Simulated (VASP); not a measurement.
# Sn (Fd-3m) in VASP: settings compared

Sn is run at these levels: r2SCAN+rVV10, r2SCAN+D4, r2SCAN, LDA; tasks: single point, relaxation of cell and atoms.

All numbers are computed with VASP 6.6.1; they aren't measurements. Logs are shortened: lines on timing, memory, paths and dates and some standing lists are left out, and cuts for length are marked.

### Step 1. The cell of the first run

Symmetry: Fd-3m, No. 227, cubic system. Conventional cell: a = 6.534 Å, b = 6.534 Å, c = 6.534 Å, α = 90.00°, β = 90.00°, γ = 90.00°. Within 3.7 Å of Sn (site symmetry -43m) lie 4 Sn at 2.83 Å.

This isn't the form of Sn at room conditions, which is tetragonal (white tin).

### Step 2. Single point, r2SCAN+rVV10

Contents of POSCAR:

```
Sn
1.0
    0.0000000000      3.2669410607      3.2669410607
    3.2669410607      0.0000000000      3.2669410607
    3.2669410607      3.2669410607      0.0000000000
Sn
2
Direct
    0.7500000000      0.7500000000      0.7500000000
    0.5000000000      0.5000000000      0.5000000000
```

Contents of INCAR.step1:

```
SYSTEM = Sn
PREC = Accurate ; ENCUT = 520
ISMEAR = -1 ; SIGMA = 0.05
LREAL = .False. ; LASPH = .True.
NELM = 80 ; NBANDS = 21
GGA = PE ; ALGO = Normal
EDIFF = 1E-4 ; LWAVE = .True.
LCHARG = .False.
```

Contents of INCAR.step2:

```
SYSTEM = Sn
PREC = Accurate ; ENCUT = 520
EDIFF = 1E-7 ; ISMEAR = -1
SIGMA = 0.05 ; LREAL = .False.
LASPH = .True. ; NELM = 80
ALGO = Normal ; ISIF = 2
LWAVE = .False. ; LCHARG = .False.
METAGGA = R2SCAN ; LMIXTAU = .True.
LUSE_VDW = .True. ; IVDW_NL = 2
BPARAM = 11.95 ; CPARAM = 0.0093
NBANDS = 21 ; ISTART = 1
```

Contents of KPOINTS:

```
Automatic mesh
0
Gamma
  7 7 7
  0 0 0
```

Potentials or basis: VASP PAW PBE potentials, release 64 (Sn_d).

Started as:

```
$ cat potpaw_PBE.64/Sn_d/POTCAR > POTCAR
$ cp INCAR.step1 INCAR
$ mpirun -np 1 vasp_std > vasp.out
$ cp INCAR.step2 INCAR
$ mpirun -np 1 vasp_std > vasp.out
```

OUTCAR:

```text
SYSTEM = Sn
   PREC = Accurate
   ENCUT = 520
   EDIFF = 1E-7
   ISMEAR = -1
   LREAL = .False.
   LASPH = .True.
   NELM = 80
   ISIF = 2
   METAGGA = R2SCAN
   IVDW_NL = 2
   BPARAM = 11.95
   ISTART = 1

 ion  position               nearest neighbor table
   1  0.750  0.750  0.750-   2 2.83   2 2.83   2 2.83   2 2.83
   2  0.500  0.500  0.500-   1 2.83   1 2.83   1 2.83   1 2.83

  LATTYP: Found a face centered cubic cell.
 ALAT       =     6.5338821214

  Lattice vectors:

 A1 = (   0.0000000000,   3.2669410607,   3.2669410607)
 A2 = (   3.2669410607,   0.0000000000,   3.2669410607)
 A3 = (   3.2669410607,   3.2669410607,   0.0000000000)

Analysis of symmetry for initial positions (statically):
=====================================================================
 Subroutine PRICEL returns:
 Original cell was already a primitive cell.

 Routine SETGRP: Setting up the symmetry group for a
 face centered cubic supercell.

 Subroutine GETGRP returns: Found 48 space group operations
 (whereof 24 operations were pure point group operations)
 out of a pool of 48 trial point group operations.

The static configuration has the point symmetry T_d .
 The point group associated with its full space group is O_h .

Analysis of symmetry for dynamics (positions and initial velocities):
=====================================================================
 Subroutine PRICEL returns:
 Original cell was already a primitive cell.

 Routine SETGRP: Setting up the symmetry group for a
 face centered cubic supercell.

 Subroutine GETGRP returns: Found 48 space group operations
 (whereof 24 operations were pure point group operations)
 out of a pool of 48 trial point group operations.

The dynamic configuration has the point symmetry T_d .
 The point group associated with its full space group is O_h .

 Subroutine INISYM returns: Found 48 space group operations
 (whereof 24 operations are pure point group operations),
 and found     1 'primitive' translations

----------------------------------------------------------------------------------------

                                     Primitive cell

  volume of cell :      69.7355

  direct lattice vectors                    reciprocal lattice vectors
     0.000000000  3.266941061  3.266941061    -0.153048369  0.153048369  0.153048369
     3.266941061  0.000000000  3.266941061     0.153048369 -0.153048369  0.153048369
     3.266941061  3.266941061  0.000000000     0.153048369  0.153048369 -0.153048369

  length of vectors
     4.620152356  4.620152356  4.620152356     0.265087551  0.265087551  0.265087551

  position of ions in fractional coordinates (direct lattice)
     0.750000000  0.750000000  0.750000000
     0.500000000  0.500000000  0.500000000

  ion indices of the primitive-cell ions
   primitive index   ion index
                 1           1
                 2           2

----------------------------------------------------------------------------------------

 KPOINTS: Automatic mesh

Automatic generation of k-mesh.
 Grid dimensions read from file:
 generate k-points for:    7    7    7

 Generating k-lattice:

  Cartesian coordinates                     Fractional coordinates (reciprocal lattice)
    -0.021864053  0.021864053  0.021864053     0.142857143  0.000000000  0.000000000
     0.021864053 -0.021864053  0.021864053     0.000000000  0.142857143  0.000000000
     0.021864053  0.021864053 -0.021864053     0.000000000  0.000000000  0.142857143

  Length of vectors
     0.037869650  0.037869650  0.037869650

  Shift w.r.t. Gamma in fractional coordinates (k-lattice)
     0.000000000  0.000000000  0.000000000

 Subroutine IBZKPT returns following result:
 ===========================================

 Found     20 irreducible k-points:

 Following reciprocal coordinates:
            Coordinates               Weight
  0.000000  0.000000  0.000000      1.000000
  0.142857  0.000000  0.000000      8.000000
  0.285714  0.000000  0.000000      8.000000
  0.428571  0.000000  0.000000      8.000000
  0.142857  0.142857  0.000000      6.000000
  0.285714  0.142857  0.000000     24.000000
[... 12 lines left out ...]
 -0.428571  0.428571  0.142857     24.000000
 -0.285714  0.428571  0.142857     24.000000
   k-points           NKPTS =     20   k-points in BZ     NKDIM =     20   number of bands    NBANDS=     21
   number of dos      NEDOS =    301   number of ions     NIONS =      2
   total plane-waves  NPLWV =  46656
   dimension x,y,z NGX =    36 NGY =   36 NGZ =   36
   dimension x,y,z NGXF=    72 NGYF=   72 NGZF=   72
   ions per type =               2
   NGX,Y,Z   is equivalent  to a cutoff of  12.95, 12.95, 12.95 a.u.
   NGXF,Y,Z  is equivalent  to a cutoff of  25.91, 25.91, 25.91 a.u.
 SYSTEM =  Sn
   PREC   = accura    normal or accurate (medium, high low for compatibility)
   ISTART =      1    job   : 0-new  1-cont  2-samecut
   ICHARG =      0    charge: 1-file 2-atom 10-const
   ISPIN  =      1    spin polarized calculation?
   LNONCOLLINEAR =      F non collinear calculations
   LSORBIT =      F    spin-orbit coupling
   LASPH  =      T    aspherical Exc in radial PAW
   ENCUT  =  520.0 eV  38.22 Ry    6.18 a.u.   8.59  8.59  8.59*2*pi/ulx,y,z
   NELM   =     80;   NELMIN=  2; NELMDL=  0     # of ELM steps
   EDIFF  = 0.1E-06   stopping-criterion for ELM
   LREAL  =      F    real-space projection
   EDIFFG = 0.1E-05   stopping-criterion for IOM
   NSW    =      0    number of steps for IOM
   IBRION =     -1    ionic relax: 0-MD 1-quasi-New 2-CG
   NFREE  =      0    steps in history (QN), initial steepest desc. (CG)
   ISIF   =      2    stress and relaxation
   ISYM   =      2    0-nonsym 1-usesym 2-fastsym
   POTIM  = 0.5000    time-step for ionic-motion
   TEBEG  =    0.0;   TEEND  =   0.0 temperature during run
   PSTRESS=    0.0 pullay stress
   NELECT =      28.0000    total number of electrons
   NUPDOWN=      -1.0000    fix difference up-down
   EMIN   =  10.00;   EMAX   =-10.00  energy-range for DOS
   EFERMI =   0.00;   METHOD = LEGACY
   ISMEAR =    -1;   SIGMA  =   0.05  broadening in eV -4-tet -1-fermi 0-gaus
   EFERMI_NEDOS =   21; number of points for ismear=-14 and -15
   IALGO  =     38    algorithm
   IMIX   =      4    mixing-type and parameters
     AMIX     =   0.40;   BMIX     =  1.00
     AMIX_MAG =   1.60;   BMIX_MAG =  1.00
  volume/ion in A,a.u.               =      34.87       235.30
  Fermi-wavevector in a.u.,A,eV,Ry     =   1.207748  2.282312 19.846199  1.458654
  Thomas-Fermi vector in A             =   2.343376
   LORBIT       =      0    0 simple, 1 ext, 2 COOP (PROOUT), +10 PAW based schemes
   METAGGA = R2SCAN    functional components
   LHFCALC =     F    Hartree Fock is set to
   AEXX    =    0.0000 exact exchange contribution
   IVDW_NL    =     2    kernel type
   BPARAM     =11.9500
   IVDW    =     0    specifies the selected vdW correction
   LEPSILON=     F    determine dielectric tensor
   LRPA    =     F    only Hartree local field effects (RPA)
 non-spin polarized calculation
  energy-cutoff  :      520.00
  volume of cell :       69.74
 maximum number of plane-waves:      1899
   NGX = 17   NGY = 17   NGZ = 17

 number of electron      27.9999987 magnetization

 Free energy of the ion-electron system (eV)
  ---------------------------------------------------
  ext. energy  EPLUGINS =         0.00000000
  ---------------------------------------------------
  free energy    TOTEN  =       -48.66679092 eV

  energy without entropy =      -48.66541734  energy(sigma->0) =      -48.66610413

 E-fermi :   5.3387     XC(G=0):  -9.5614

 val. band max:        4.9934645606   @ k =   0.1429   0.0000   0.0000
 cond. band min:       5.3542514774   @ k =   0.0000   0.0000   0.0000
 fundamental gap:      0.3607869168
 Fermi energy:         5.3386645485

 k-point     1 :       0.0000    0.0000    0.0000
  band No.  band energies     occupation
      1     -17.0001      2.00000
      2     -17.0001      2.00000
      3     -17.0001      2.00000
      4     -16.9360      2.00000
      5     -16.9360      2.00000
      6     -16.6290      2.00000
[... 13 lines left out ...]
     20      13.5420      0.00000
     21      13.5420      0.00000

 k-point     2 :       0.1429    0.0000    0.0000
  band No.  band energies     occupation
      1     -17.0131      2.00000
      2     -17.0131      2.00000
      3     -16.9953      2.00000
      4     -16.9172      2.00000
      5     -16.9172      2.00000
      6     -16.6505      2.00000
[... 13 lines left out ...]
     20      12.5991      0.00000
     21      12.5991      0.00000

 k-point     3 :       0.2857    0.0000    0.0000
  band No.  band energies     occupation
      1     -17.0289      2.00000
      2     -17.0289      2.00000
      3     -16.9842      2.00000
      4     -16.8900      2.00000
      5     -16.8900      2.00000
      6     -16.6722      2.00000
[... 13 lines left out ...]
     20      12.6166      0.00000
     21      12.6166      0.00000

 k-point     4 :       0.4286    0.0000    0.0000
  band No.  band energies     occupation
      1     -17.0359      2.00000
      2     -17.0359      2.00000
      3     -16.9748      2.00000
      4     -16.8762      2.00000
      5     -16.8762      2.00000
      6     -16.6811      2.00000
[... 13 lines left out ...]
     20      13.9321      0.00000
     21      13.9321      0.00000

 k-point     5 :       0.1429    0.1429    0.0000
  band No.  band energies     occupation
      1     -17.0112      2.00000
      2     -17.0112      2.00000
      3     -17.0081      2.00000
      4     -16.9195      2.00000
      5     -16.8967      2.00000
      6     -16.6898      2.00000
[... 13 lines left out ...]
     20      11.8422      0.00000
     21      13.7813      0.00000
[... 286 lines left out ...]
     20      13.9368      0.00000
     21      14.6417      0.00000

 k-point    18 :      -0.4286    0.2857    0.1429
  band No.  band energies     occupation
      1     -17.0669      2.00000
      2     -17.0523      2.00000
      3     -16.9239      2.00000
      4     -16.8455      2.00000
      5     -16.8138      2.00000
      6     -16.7684      2.00000
[... 13 lines left out ...]
     20      14.0560      0.00000
     21      14.8050      0.00000

 k-point    19 :      -0.4286    0.4286    0.1429
  band No.  band energies     occupation
      1     -17.0626      2.00000
      2     -17.0602      2.00000
      3     -16.9156      2.00000
      4     -16.8444      2.00000
      5     -16.8106      2.00000
      6     -16.7545      2.00000
[... 13 lines left out ...]
     20      14.6602      0.00000
     21      15.9953      0.00000

 k-point    20 :      -0.2857    0.4286    0.1429
  band No.  band energies     occupation
      1     -17.0740      2.00000
      2     -17.0611      2.00000
      3     -16.8914      2.00000
      4     -16.8224      2.00000
      5     -16.8006      2.00000
      6     -16.7681      2.00000
[... 13 lines left out ...]
     20      14.3837      0.00000
     21      16.1954      0.00000

------------------------ aborting loop because EDIFF is reached ----------------------------------------

  FORCE on cell =-STRESS in cart. coord.  units (eV):
  Direction    XX          YY          ZZ          XY          YZ          ZX
  --------------------------------------------------------------------------------------
  -------------------------------------------------------------------------------------
  Total        0.0170307      0.0170307      0.0170307      0.0000000     -0.0000000      0.0000000
  in kB        0.3912809      0.3912809      0.3912809      0.0000000     -0.0000000      0.0000000
  external PRESSURE =       0.3912809 kB  Pullay stress =       0.0000000 kB

 VOLUME and BASIS-vectors are now :
 -----------------------------------------------------------------------------
  energy-cutoff  :      520.00
  volume of cell :       69.74
      direct lattice vectors                 reciprocal lattice vectors
     0.000000000  3.266941061  3.266941061    -0.153048369  0.153048369  0.153048369
     3.266941061  0.000000000  3.266941061     0.153048369 -0.153048369  0.153048369
     3.266941061  3.266941061  0.000000000     0.153048369  0.153048369 -0.153048369

 POSITION                                       TOTAL-FORCE (eV/Angst)
 -----------------------------------------------------------------------------------
      4.90041      4.90041      4.90041         0.000000      0.000000      0.000000
      3.26694      3.26694      3.26694        -0.000000     -0.000000     -0.000000
 -----------------------------------------------------------------------------------
    total drift:                                0.000000      0.000000      0.000000

  FREE ENERGIE OF THE ION-ELECTRON SYSTEM (eV)
  ---------------------------------------------------
  free  energy   TOTEN  =       -48.6667909177 eV

  energy  without entropy=      -48.6654173363  energy(sigma->0) =      -48.66610413
```

Run time: 2.4 min. Hardware: 1 thread of Intel Xeon Platinum 8488C (Sapphire Rapids), shared host; peak memory 0.39 GiB.

Results:

- Free energy: -48.6668 eV
- Pressure: 0.0 GPa
- Band gap on the k mesh: zero (filled and empty bands touch)

Caveat: the PAW data sets were made with another functional, which shifts forces and pressure a little; spin-orbit coupling is left out, which moves the levels of the heavy elements.

(Part 1 of 2 ends here.)

The gap in the log of VASP goes by the Fermi energy; the results here count the filled bands.